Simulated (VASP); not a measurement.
# RbLaH (P4/nmm) in VASP: single point with PBE

Aim: the single point of RbLaH with PBE.

Program: VASP 6.6.1. These are calculated values, not measurements. Logs are shortened: lines on timing, memory, paths and dates and some standing lists are left out, and cuts for length are marked.

## (1) The cell of the first run

Symmetry: P4/nmm, No. 129, tetragonal system. Conventional cell: a = 4.214 Å, b = 4.214 Å, c = 9.255 Å, α = 90.00°, β = 90.00°, γ = 90.00°. La (site symmetry 4mm) has 4 H at 2.58 Å and 4 Rb at 3.35 Å within 3.4 Å. Within 3.4 Å of H (site symmetry -4m2) lie 4 La at 2.58 Å and 4 H at 2.98 Å. Rb (site symmetry 4mm) has 5 La at 3.35 to 4.49 Å and 4 H at 3.67 Å and 8 Rb at 4.21 to 4.40 Å within 4.5 Å.

## (2) Single point, PBE

Input file INCAR:

```
PREC = Accurate
ENCUT = 500
EDIFF = 1E-6
ISMEAR = -5
SIGMA = 0.1
LREAL = F
LASPH = T
NELM = 200
ALGO = Normal
ISIF = 2
LWAVE = F
LCHARG = T
GGA = PE
LELF = T
LVHAR = T
NBANDS = 30
GGA_COMPAT = F
LMAXMIX = 6
```

Input file KPOINTS:

```
Automatic mesh
0
Gamma
  4 4 2
```

Input file POSCAR:

```
RbLaH
1.0
    4.2138920000      0.0000000000      0.0000000000
    0.0000000000      4.2138920000      0.0000000000
    0.0000000000      0.0000000000      9.2548280000
La H Rb
2 2 2
Direct
    0.0000000000      0.5000000000      0.1600000000
    0.5000000000      0.0000000000      0.8400000000
    0.0000000000      0.0000000000      0.0000000000
    0.5000000000      0.5000000000      0.0000000000
    0.0000000000      0.5000000000      0.6750000000
    0.5000000000      0.0000000000      0.3250000000
```

Potentials or basis: VASP PAW PBE potentials, release 64 (La, H, Rb_sv).

On the command line:

```sh
$ cat potpaw_PBE.64/La/POTCAR potpaw_PBE.64/H/POTCAR potpaw_PBE.64/Rb_sv/POTCAR > POTCAR
$ mpirun -np 1 vasp_std > vasp.out
```

OUTCAR:

```text
PREC = Accurate
   ENCUT = 500
   EDIFF = 1E-6
   ISMEAR = -5
   LREAL = F
   LASPH = T
   NELM = 200
   ISIF = 2
   GGA = PE

 ion  position               nearest neighbor table
   1  0.000  0.500  0.160-   6 3.35   6 3.35   6 3.35   6 3.35   5 4.49
   2  0.500  0.000  0.840-   5 3.35   5 3.35   5 3.35   5 3.35   6 4.49
   3  0.000  0.000  0.000-
   4  0.500  0.500  0.000-
   5  0.000  0.500  0.675-   2 3.35   2 3.35   2 3.35   2 3.35   6 4.40   6 4.40   6 4.40   6 4.40
                             1 4.49
   6  0.500  0.000  0.325-   1 3.35   1 3.35   1 3.35   1 3.35   5 4.40   5 4.40   5 4.40   5 4.40
                             2 4.49

  LATTYP: Found a simple tetragonal cell.
 ALAT       =     4.2138920000
 C/A-ratio  =     2.1962660647

  Lattice vectors:

 A1 = (   4.2138920000,   0.0000000000,   0.0000000000)
 A2 = (   0.0000000000,   4.2138920000,   0.0000000000)
 A3 = (   0.0000000000,   0.0000000000,   9.2548280000)

Analysis of symmetry for initial positions (statically):
=====================================================================
 Subroutine PRICEL returns:
 Original cell was already a primitive cell.

 Routine SETGRP: Setting up the symmetry group for a
 simple tetragonal supercell.

 Subroutine GETGRP returns: Found 16 space group operations
 (whereof  8 operations were pure point group operations)
 out of a pool of 16 trial point group operations.

The static configuration has the point symmetry D_2d.
 The point group associated with its full space group is D_4h.

Analysis of symmetry for dynamics (positions and initial velocities):
=====================================================================
 Subroutine PRICEL returns:
 Original cell was already a primitive cell.

 Routine SETGRP: Setting up the symmetry group for a
 simple tetragonal supercell.

 Subroutine GETGRP returns: Found 16 space group operations
 (whereof  8 operations were pure point group operations)
 out of a pool of 16 trial point group operations.

The dynamic configuration has the point symmetry D_2d.
 The point group associated with its full space group is D_4h.

 Subroutine INISYM returns: Found 16 space group operations
[... 91 lines left out ...]
   LASPH  =      T    aspherical Exc in radial PAW
   ENCUT  =  500.0 eV  36.75 Ry    6.06 a.u.   7.68  7.68 16.87*2*pi/ulx,y,z
   NELM   =    200;   NELMIN=  2; NELMDL= -5     # of ELM steps
   EDIFF  = 0.1E-05   stopping-criterion for ELM
   LREAL  =      F    real-space projection
   EDIFFG = 0.1E-04   stopping-criterion for IOM
   NSW    =      0    number of steps for IOM
   IBRION =     -1    ionic relax: 0-MD 1-quasi-New 2-CG
   NFREE  =      0    steps in history (QN), initial steepest desc. (CG)
   ISIF   =      2    stress and relaxation
   ISYM   =      2    0-nonsym 1-usesym 2-fastsym
   POTIM  = 0.5000    time-step for ionic-motion
   TEBEG  =    0.0;   TEEND  =   0.0 temperature during run
   PSTRESS=    0.0 pullay stress
   NELECT =      42.0000    total number of electrons
   NUPDOWN=      -1.0000    fix difference up-down
   EMIN   =  10.00;   EMAX   =-10.00  energy-range for DOS
   EFERMI =   0.00;   METHOD = LEGACY
   ISMEAR =    -5;   SIGMA  =   0.10  broadening in eV -4-tet -1-fermi 0-gaus
   EFERMI_NEDOS =   21; number of points for ismear=-14 and -15
   IALGO  =     38    algorithm
   IMIX   =      4    mixing-type and parameters
     AMIX     =   0.40;   BMIX     =  1.00
     AMIX_MAG =   1.60;   BMIX_MAG =  1.00
  volume/ion in A,a.u.               =      27.39       184.83
  Fermi-wavevector in a.u.,A,eV,Ry     =   1.038914  1.963263 14.685340  1.079342
  Thomas-Fermi vector in A             =   2.173420
   LORBIT       =      0    0 simple, 1 ext, 2 COOP (PROOUT), +10 PAW based schemes
   GGA     = PE    functional components
   LHFCALC =     F    Hartree Fock is set to
   AEXX    =    0.0000 exact exchange contribution
   IVDW    =     0    specifies the selected vdW correction
   LEPSILON=     F    determine dielectric tensor
   LRPA    =     F    only Hartree local field effects (RPA)
 non-spin polarized calculation
 Fermi weights with tetrahedron method with Bloechl corrections
  energy-cutoff  :      500.00
  volume of cell :      164.34
 maximum number of plane-waves:      4194
 NGX is ok and might be reduce to    32

 number of electron      41.9999998 magnetization

 Free energy of the ion-electron system (eV)
  ---------------------------------------------------
  ext. energy  EPLUGINS =         0.00000000
  ---------------------------------------------------
  free energy    TOTEN  =       -15.79119772 eV

  energy without entropy =      -15.79119772  energy(sigma->0) =      -15.79119772

 E-fermi :   4.8489     XC(G=0):  -8.6793

 val. band max:        4.8662268121   @ k =   0.2500   0.2500   0.0000
 cond. band min:       4.7246754488   @ k =   0.0000   0.0000   0.0000
 fundamental gap:     -0.1415513633
 Fermi energy:         4.8488627037

 k-point     1 :       0.0000    0.0000    0.0000
  band No.  band energies     occupation
      1     -28.6100      2.00000
      2     -28.5774      2.00000
      3     -23.7294      2.00000
      4     -23.7131      2.00000
      5     -12.4577      2.00000
      6     -12.2957      2.00000
[... 385 lines left out ...]
     29       6.0936      0.00000
     30       6.1149      0.00000

------------------------ aborting loop because EDIFF is reached ----------------------------------------

  FORCE on cell =-STRESS in cart. coord.  units (eV):
  Direction    XX          YY          ZZ          XY          YZ          ZX
  --------------------------------------------------------------------------------------
  -------------------------------------------------------------------------------------
  Total        3.5457551      3.5457551     -0.0451379      0.0000000      0.0000000      0.0000000
  in kB       34.5687886     34.5687886     -0.4400652      0.0000000      0.0000000      0.0000000
  external PRESSURE =      22.8991707 kB  Pullay stress =       0.0000000 kB

 VOLUME and BASIS-vectors are now :
 -----------------------------------------------------------------------------
  energy-cutoff  :      500.00
  volume of cell :      164.34
      direct lattice vectors                 reciprocal lattice vectors
     4.213892000  0.000000000  0.000000000     0.237310306  0.000000000  0.000000000
     0.000000000  4.213892000  0.000000000     0.000000000  0.237310306  0.000000000
     0.000000000  0.000000000  9.254828000     0.000000000  0.000000000  0.108051711

 POSITION                                       TOTAL-FORCE (eV/Angst)
 -----------------------------------------------------------------------------------
      0.00000      2.10695      1.48077         0.000000     -0.000000     -2.648626
      2.10695      0.00000      7.77406        -0.000000     -0.000000      2.648626
      0.00000      0.00000      0.00000        -0.000000     -0.000000      0.000000
      2.10695      2.10695      0.00000        -0.000000      0.000000      0.000000
      0.00000      2.10695      6.24701        -0.000000     -0.000000     -1.178494
      2.10695      0.00000      3.00782        -0.000000     -0.000000      1.178494
 -----------------------------------------------------------------------------------
    total drift:                                0.000000      0.000000     -0.000000

  FREE ENERGIE OF THE ION-ELECTRON SYSTEM (eV)
  ---------------------------------------------------
  free  energy   TOTEN  =       -15.7911977242 eV

  energy  without entropy=      -15.7911977242  energy(sigma->0) =      -15.79119772
```

OSZICAR:

```text
N       E                     dE             d eps       ncg     rms          rms(c)
DAV:   1     0.494527521284E+03    0.49453E+03   -0.15077E+04   720   0.162E+03
DAV:   2     0.757378911911E+02   -0.41879E+03   -0.40046E+03  1008   0.327E+02
DAV:   3    -0.823956724598E+01   -0.83977E+02   -0.82371E+02  1108   0.176E+02
DAV:   4    -0.167601772368E+02   -0.85206E+01   -0.83104E+01  1326   0.534E+01
DAV:   5    -0.178437499626E+02   -0.10836E+01   -0.10403E+01  1288   0.162E+01    0.654E+00
DAV:   6    -0.157644337702E+02    0.20793E+01   -0.15859E+01  1304   0.149E+01    0.465E+00
DAV:   7    -0.157951832741E+02   -0.30750E-01   -0.28651E+00  1296   0.894E+00    0.255E+00
DAV:   8    -0.157871337956E+02    0.80495E-02   -0.34535E-01  1304   0.331E+00    0.109E+00
DAV:   9    -0.157918213082E+02   -0.46875E-02   -0.46983E-02  1360   0.116E+00    0.370E-01
DAV:  10    -0.157911907139E+02    0.63059E-03   -0.74376E-03  1136   0.529E-01    0.113E-01
DAV:  11    -0.157911850260E+02    0.56879E-05   -0.14231E-03  1280   0.253E-01    0.416E-02
DAV:  12    -0.157912070727E+02   -0.22047E-04   -0.16420E-04  1288   0.772E-02    0.126E-02
DAV:  13    -0.157911979088E+02    0.91639E-05   -0.23054E-05  1272   0.317E-02    0.362E-03
DAV:  14    -0.157911968364E+02    0.10724E-05   -0.27511E-06   984   0.131E-02    0.175E-03
DAV:  15    -0.157911977242E+02   -0.88779E-06   -0.31660E-07   760   0.985E-03
   1 F= -.15791198E+02 E0= -.15791198E+02  d E =0.000000E+00
```

Run time: 78 s. Hardware: 1 thread of Intel Xeon 8481C, shared host; peak memory 0.29 GiB.

Results:

* Free energy: -15.7912 eV
* Pressure: 2.3 GPa
* Largest force: 2.649 eV/Å
* Band gap on the k mesh: zero (bands 21 and 22 overlap by 1.33 eV)

Forces on the atoms (eV/Å):
```
La   0.000  0.000 -2.649
La   0.000  0.000  2.649
H    0.000  0.000  0.000
H    0.000  0.000  0.000
Rb   0.000  0.000 -1.178
Rb   0.000  0.000  1.178
```

Levels at points of the mesh, in eV from the Fermi level:
| k point | band 17 | band 18 | band 19 | band 20 | band 21 | band 22 | band 23 | band 24 |
| --- | --- | --- | --- | --- | --- | --- | --- | --- |
| (0.00, 0.00, 0.00) | -5.11 | -3.91 | -1.44 | -1.22 | -1.12 | -0.32 | -0.12 | 0.89 |
| (0.50, 0.00, 0.00) | -4.21 | -4.21 | -0.55 | -0.55 | -0.32 | -0.32 | 0.66 | 0.66 |
| (0.50, 0.50, 0.00) | -3.85 | -3.85 | -0.98 | -0.98 | 0.95 | 0.95 | 1.10 | 1.10 |
| (0.00, 0.00, 0.50) | -5.02 | -3.91 | -2.09 | -1.22 | -0.74 | 0.01 | 0.03 | 0.78 |
| (0.50, 0.00, 0.50) | -4.20 | -4.20 | -0.70 | -0.70 | 0.19 | 0.19 | 0.73 | 0.73 |
| (0.50, 0.50, 0.50) | -3.85 | -3.85 | -0.69 | -0.69 | 0.42 | 0.42 | 0.95 | 0.95 |

Caveat: the k points lie up to 0.37 Å⁻¹ apart, too coarse for converged energies and pressures of a metal; spin-orbit coupling is left out, which moves the levels of the heavy elements; forces of over 1 eV/Å act on the atoms, so gaps and moduli don't describe the material at rest; tetrahedron occupations give inexact forces and stress in metals.
